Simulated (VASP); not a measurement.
# Ta3WO2 in VASP: a series of runs

Runs on Ta3WO2. Level: PBE. Tasks: single point.

Everything below comes from runs of VASP 6.6.1. Logs are shortened: lines on timing, memory, paths and dates and some standing lists are left out, and cuts for length are marked.

## Step 1: The cell of the first run

The typed cell holds 6 atoms: a = 4.301 Å, b = 4.301 Å, c = 4.353 Å, α = 90.00°, β = 90.00°, γ = 90.00°.

The cell was generated, and may not be a known phase.

## Step 2: Single point, PBE, collinear spin

File INCAR:

```
  ALGO = Normal
  EDIFF = 1E-6
  ENCUT = 600
  GGA = PE
  GGA_COMPAT = False
  ISIF = 2
  ISMEAR = 0
  ISPIN = 2
  LASPH = True
  LCHARG = False
  LMAXMIX = 4
  LORBIT = 11
  LREAL = False
  LWAVE = False
  MAGMOM = 1 1 1 0 0 0
  NBANDS = 42
  NELM = 200
  PREC = Accurate
  SIGMA = 0.1
```

File KPOINTS:

```
k-points
0
Gamma
  4 4 4
```

File POSCAR:

```
Ta3WO2
1.0
    4.3005730242      0.0000000000      0.0000000000
    0.0000000000      4.3005730242      0.0000000000
    0.0000000000      0.0000000000      4.3532418439
Ta W O
3 1 2
Direct
    0.0000000000      0.5000000000      1.0961773012
    0.5000000000      0.0000000000      1.0961773012
    0.5000000000      0.5000000000      0.5961340621
    0.0000000000      0.0000000000      0.5963132396
    0.0000000000      0.0000000000      0.0964089539
    0.5000000000      0.5000000000      0.0960936120
```

Potentials or basis: VASP PAW PBE potentials, release 64 (Ta_pv, W_sv, O).

Started as:

```bash
$ cat potpaw_PBE.64/Ta_pv/POTCAR potpaw_PBE.64/W_sv/POTCAR potpaw_PBE.64/O/POTCAR > POTCAR
$ mpirun -np 1 vasp_std > vasp.out
```

OUTCAR:

```text
EDIFF = 1E-6
   ENCUT = 600
   GGA = PE
   ISIF = 2
   ISMEAR = 0
   ISPIN = 2
   LASPH = True
   LORBIT = 11
   LREAL = False
   NELM = 200
   PREC = Accurate

 ion  position               nearest neighbor table
   1  0.000  0.500  0.096-   6 2.15   6 2.15   5 2.15   5 2.15   2 3.04   2 3.04   2 3.04   2 3.04
                             4 3.06   4 3.06   3 3.06   3 3.06   3 3.06   3 3.06   4 3.06   4 3.06
   2  0.500  0.000  0.096-   6 2.15   6 2.15   5 2.15   5 2.15   1 3.04   1 3.04   1 3.04   1 3.04
                             4 3.06   4 3.06   3 3.06   3 3.06   3 3.06   3 3.06   4 3.06   4 3.06
   3  0.500  0.500  0.596-   6 2.18   6 2.18   4 3.04   4 3.04   4 3.04   4 3.04   2 3.06   1 3.06
                             1 3.06   2 3.06   1 3.06   2 3.06   2 3.06   1 3.06
   4  0.000  0.000  0.596-   5 2.18   5 2.18   3 3.04   3 3.04   3 3.04   3 3.04   1 3.06   2 3.06
                             2 3.06   1 3.06   1 3.06   2 3.06   2 3.06   1 3.06
   5  0.000  0.000  0.096-   1 2.15   2 2.15   1 2.15   2 2.15   4 2.18   4 2.18
   6  0.500  0.500  0.096-   1 2.15   2 2.15   2 2.15   1 2.15   3 2.18   3 2.18

  LATTYP: Found a simple tetragonal cell.
 ALAT       =     4.3005730242
 C/A-ratio  =     1.0122469307

  Lattice vectors:

 A1 = (   4.3005730242,   0.0000000000,   0.0000000000)
 A2 = (   0.0000000000,   4.3005730242,   0.0000000000)
 A3 = (   0.0000000000,   0.0000000000,   4.3532418439)

Analysis of symmetry for initial positions (statically):
=====================================================================
 Subroutine PRICEL returns:
 Original cell was already a primitive cell.

 Routine SETGRP: Setting up the symmetry group for a
 simple tetragonal supercell.

 Subroutine GETGRP returns: Found  8 space group operations
 (whereof  8 operations were pure point group operations)
 out of a pool of 16 trial point group operations.

The static configuration has the point symmetry C_4v.

Analysis of symmetry for dynamics (positions and initial velocities):
=====================================================================
 Subroutine PRICEL returns:
 Original cell was already a primitive cell.

 Routine SETGRP: Setting up the symmetry group for a
 simple tetragonal supercell.

 Subroutine GETGRP returns: Found  8 space group operations
 (whereof  8 operations were pure point group operations)
 out of a pool of 16 trial point group operations.

The dynamic configuration has the point symmetry C_4v.

Analysis of structural, dynamic, and magnetic symmetry:
=====================================================================
 Subroutine PRICEL returns:
 Original cell was already a primitive cell.

 Routine SETGRP: Setting up the symmetry group for a
 simple tetragonal supercell.

 Subroutine GETGRP returns: Found  8 space group operations
 (whereof  8 operations were pure point group operations)
 out of a pool of 16 trial point group operations.

The overall configuration has the point symmetry C_4v.

 Subroutine INISYM returns: Found  8 space group operations
 (whereof  8 operations are pure point group operations),
 and found     1 'primitive' translations

----------------------------------------------------------------------------------------

                                     Primitive cell

  volume of cell :      80.5129

  direct lattice vectors                    reciprocal lattice vectors
     4.300573024  0.000000000  0.000000000     0.232527153  0.000000000  0.000000000
     0.000000000  4.300573024  0.000000000     0.000000000  0.232527153  0.000000000
     0.000000000  0.000000000  4.353241844     0.000000000  0.000000000  0.229713863

  length of vectors
     4.300573024  4.300573024  4.353241844     0.232527153  0.232527153  0.229713863

  position of ions in fractional coordinates (direct lattice)
     0.000000000  0.500000000  0.096177301
     0.500000000  0.000000000  0.096177301
     0.500000000  0.500000000  0.596134062
     0.000000000  0.000000000  0.596313240
     0.000000000  0.000000000  0.096408954
     0.500000000  0.500000000  0.096093612

  ion indices of the primitive-cell ions
   primitive index   ion index
                 1           1
                 2           2
                 3           3
                 4           4
[... 50 lines left out ...]
   number of dos      NEDOS =    301   number of ions     NIONS =      6
   total plane-waves  NPLWV =  46656
   dimension x,y,z NGX =    36 NGY =   36 NGZ =   36
   dimension x,y,z NGXF=    72 NGYF=   72 NGZF=   72
   ions per type =               3   1   2
   NGX,Y,Z   is equivalent  to a cutoff of  13.92, 13.92, 13.75 a.u.
   NGXF,Y,Z  is equivalent  to a cutoff of  27.83, 27.83, 27.50 a.u.
 SYSTEM =  unknown system
   PREC   = accura    normal or accurate (medium, high low for compatibility)
   ISTART =      0    job   : 0-new  1-cont  2-samecut
   ICHARG =      2    charge: 1-file 2-atom 10-const
   ISPIN  =      2    spin polarized calculation?
   LNONCOLLINEAR =      F non collinear calculations
   LSORBIT =      F    spin-orbit coupling
   LASPH  =      T    aspherical Exc in radial PAW
   ENCUT  =  600.0 eV  44.10 Ry    6.64 a.u.   8.59  8.59  8.69*2*pi/ulx,y,z
   NELM   =    200;   NELMIN=  2; NELMDL= -5     # of ELM steps
   EDIFF  = 0.1E-05   stopping-criterion for ELM
   LREAL  =      F    real-space projection
   EDIFFG = 0.1E-04   stopping-criterion for IOM
   NSW    =      0    number of steps for IOM
   IBRION =     -1    ionic relax: 0-MD 1-quasi-New 2-CG
   NFREE  =      0    steps in history (QN), initial steepest desc. (CG)
   ISIF   =      2    stress and relaxation
   ISYM   =      2    0-nonsym 1-usesym 2-fastsym
   POTIM  = 0.5000    time-step for ionic-motion
   TEBEG  =    0.0;   TEEND  =   0.0 temperature during run
   PSTRESS=    0.0 pullay stress
   NELECT =      59.0000    total number of electrons
   NUPDOWN=      -1.0000    fix difference up-down
   EMIN   =  10.00;   EMAX   =-10.00  energy-range for DOS
   EFERMI =   0.00;   METHOD = LEGACY
   ISMEAR =     0;   SIGMA  =   0.10  broadening in eV -4-tet -1-fermi 0-gaus
   EFERMI_NEDOS =   21; number of points for ismear=-14 and -15
   IALGO  =     38    algorithm
   IMIX   =      4    mixing-type and parameters
     AMIX     =   0.40;   BMIX     =  1.00
     AMIX_MAG =   1.60;   BMIX_MAG =  1.00
  volume/ion in A,a.u.               =      13.42        90.55
  Fermi-wavevector in a.u.,A,eV,Ry     =   1.475946  2.789133 29.639141  2.178415
  Thomas-Fermi vector in A             =   2.590533
   LORBIT       =     11    0 simple, 1 ext, 2 COOP (PROOUT), +10 PAW based schemes
   GGA     = PE    functional components
   LHFCALC =     F    Hartree Fock is set to
   AEXX    =    0.0000 exact exchange contribution
   IVDW    =     0    specifies the selected vdW correction
   LEPSILON=     F    determine dielectric tensor
   LRPA    =     F    only Hartree local field effects (RPA)
 spin polarized calculation
 Gauss-broadening in eV      SIGMA  =   0.10
  energy-cutoff  :      600.00
  volume of cell :       80.51
 maximum number of plane-waves:      2706
 NGX is ok and might be reduce to    36

 number of electron      58.9999994 magnetization      -0.0025325

 number of electron      58.9999994 magnetization       0.0001575

 Free energy of the ion-electron system (eV)
  ---------------------------------------------------
  ext. energy  EPLUGINS =         0.00000000
  ---------------------------------------------------
  free energy    TOTEN  =       -62.69783315 eV

  energy without entropy =      -62.66958858  energy(sigma->0) =      -62.68371087

 E-fermi :   8.3041     XC(G=0): -12.9702

 val. band max:        8.2670811518   @ k =   0.5000   0.2500   0.2500
 cond. band min:       8.3733476671   @ k =   0.2500   0.2500   0.2500
 fundamental gap:      0.1062665153
 Fermi energy:         8.3041185400

 spin component 1

 k-point     1 :       0.0000    0.0000    0.0000
  band No.  band energies     occupation
      1     -65.9320      1.00000
      2     -30.5553      1.00000
      3     -29.9576      1.00000
      4     -29.9576      1.00000
      5     -27.7289      1.00000
      6     -27.7289      1.00000
[... 781 lines left out ...]
     40      13.0481      0.00000
     41      13.0481      0.00000
 Fermi energy:         8.3041185400

 spin component 2

 k-point     1 :       0.0000    0.0000    0.0000
  band No.  band energies     occupation
      1     -65.9320      1.00000
      2     -30.5553      1.00000
      3     -29.9576      1.00000
      4     -29.9576      1.00000
      5     -27.7288      1.00000
      6     -27.7288      1.00000
[... 781 lines left out ...]
     40      13.0481      0.00000
     41      13.0481      0.00000
 [bands above 41 left out]

------------------------ aborting loop because EDIFF is reached ----------------------------------------

  FORCE on cell =-STRESS in cart. coord.  units (eV):
  Direction    XX          YY          ZZ          XY          YZ          ZX
  --------------------------------------------------------------------------------------
  -------------------------------------------------------------------------------------
  Total        0.1249621      0.1249621      0.2212619      0.0000000      0.0000000      0.0000000
  in kB        2.4866999      2.4866999      4.4030318      0.0000000      0.0000000      0.0000000
  external PRESSURE =       3.1254772 kB  Pullay stress =       0.0000000 kB

 VOLUME and BASIS-vectors are now :
 -----------------------------------------------------------------------------
  energy-cutoff  :      600.00
  volume of cell :       80.51
      direct lattice vectors                 reciprocal lattice vectors
     4.300573024  0.000000000  0.000000000     0.232527153  0.000000000  0.000000000
     0.000000000  4.300573024  0.000000000     0.000000000  0.232527153  0.000000000
     0.000000000  0.000000000  4.353241844     0.000000000  0.000000000  0.229713863

 POSITION                                       TOTAL-FORCE (eV/Angst)
 -----------------------------------------------------------------------------------
      0.00000      2.15029      0.41868        -0.000000     -0.000000      0.000550
      2.15029      0.00000      0.41868         0.000000     -0.000000      0.000550
      2.15029      2.15029      2.59512         0.000000     -0.000000      0.001505
      0.00000      0.00000      2.59590         0.000000     -0.000000     -0.000615
      0.00000      0.00000      0.41969         0.000000      0.000000     -0.002238
      2.15029      2.15029      0.41832         0.000000      0.000000      0.000250
 -----------------------------------------------------------------------------------
    total drift:                                0.000000      0.000000     -0.000483

  FREE ENERGIE OF THE ION-ELECTRON SYSTEM (eV)
  ---------------------------------------------------
  free  energy   TOTEN  =       -62.6978331520 eV

  energy  without entropy=      -62.6695885799  energy(sigma->0) =      -62.68371087

 total charge

# of ion       s       p       d       tot
------------------------------------------
    1        0.290   6.182   2.419   8.891
    2        0.290   6.182   2.419   8.891
    3        0.310   6.163   2.340   8.812
    4        2.332   6.225   3.336  11.893
    5        1.548   3.551   0.000   5.098
    6        1.550   3.556   0.000   5.106
--------------------------------------------------
tot          6.319  31.858  10.515  48.692

 magnetization (x)

# of ion       s       p       d       tot
------------------------------------------
    1        0.000   0.000   0.000   0.000
    2        0.000   0.000   0.000   0.000
    3        0.000   0.000   0.000   0.000
    4        0.000   0.000   0.000   0.000
    5        0.000   0.000   0.000   0.000
    6       -0.000   0.000   0.000   0.000
--------------------------------------------------
tot          0.000   0.000   0.000   0.000
```

It took 89 s on 1 thread of Oxide Virtual Turin-like, shared host; peak memory 0.28 GiB.

What came out:

* Free energy: -62.6978 eV
* Pressure: 0.3 GPa
* Net moment: 0.00 μB per cell
* Valence electrons inside the program's atomic spheres: Ta 8.89, 8.81 (each value once); W 11.89; O 5.10, 5.11

Forces on the atoms (eV/Å):
```
Ta   0.000  0.000  0.001
Ta   0.000  0.000  0.001
Ta   0.000  0.000  0.002
W    0.000  0.000 -0.001
O    0.000  0.000 -0.002
O    0.000  0.000  0.000
```

Stress tensor (GPa, compression positive):
```
0.25 0.00 0.00
0.00 0.25 0.00
0.00 0.00 0.44
```

Caveat: the k points lie up to 0.37 Å⁻¹ apart; spin-orbit coupling is left out, which moves the levels of the heavy elements.

(Part 1 of 2 ends here.)
